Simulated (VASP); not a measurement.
Input of a VASP 6.6.1 run:

Contents of INCAR:

```
PREC = Accurate ; ENCUT = 520
EDIFF = 1E-7 ; ISMEAR = 0
SIGMA = 0.1 ; LREAL = F
LASPH = T ; NELM = 60
ALGO = Fast ; ISIF = 2
LWAVE = F ; LCHARG = F
GGA = PE ; NBANDS = 42
```

KPOINTS

```
regular mesh
0
Gamma
  6 6 2
```

The input POSCAR:

```
Sr4AgRu
1.0
    5.5079426470     -0.0000000032      0.0000000000
   -2.7539713207      4.7700182565      0.0000000000
    0.0000000000      0.0000000000      6.9588357115
Sr Ag Ru
4 1 1
Direct
    0.3333333333      0.6666666667      0.7633322565
    0.3333333333      0.6666666667      0.2366677435
    0.6666666667      0.3333333333      0.2366677435
    0.6666666667      0.3333333333      0.7633322565
    0.0000000000      0.0000000000      0.5000000000
    0.0000000000      0.0000000000      0.0000000000
```

Potentials or basis: VASP PAW PBE potentials, release 64 (Sr_sv, Ag, Ru_pv).

Command:

```sh
$ cat potpaw_PBE.64/Sr_sv/POTCAR potpaw_PBE.64/Ag/POTCAR potpaw_PBE.64/Ru_pv/POTCAR > POTCAR
$ mpirun -np 1 vasp_std > vasp.out
```

Q: Predict the pressure.

A: 0.1 GPa.

Q: Predict the largest force.

A: 0.038 eV/Å.

Q: What does it give for the band gap on the k mesh?

A: Zero (an odd number of electrons rules out a gap without spin polarisation).

Forces in eV/Å, atoms in the order of the input:
```
Sr   0.000  0.000 -0.038
Sr   0.000  0.000  0.038
Sr   0.000  0.000  0.038
Sr   0.000  0.000 -0.038
Ag   0.000  0.000  0.000
Ru   0.000  0.000  0.000
```

Caveat: the k points lie up to 0.45 Å⁻¹ apart, too coarse for converged energies and pressures of a metal.

Timing: the PBE single point behind this (6 atoms in its input) took 2 min of wall time on one MPI rank of Intel Xeon 6975P-C (Granite Rapids). The host was shared with other jobs, which can slow a run.
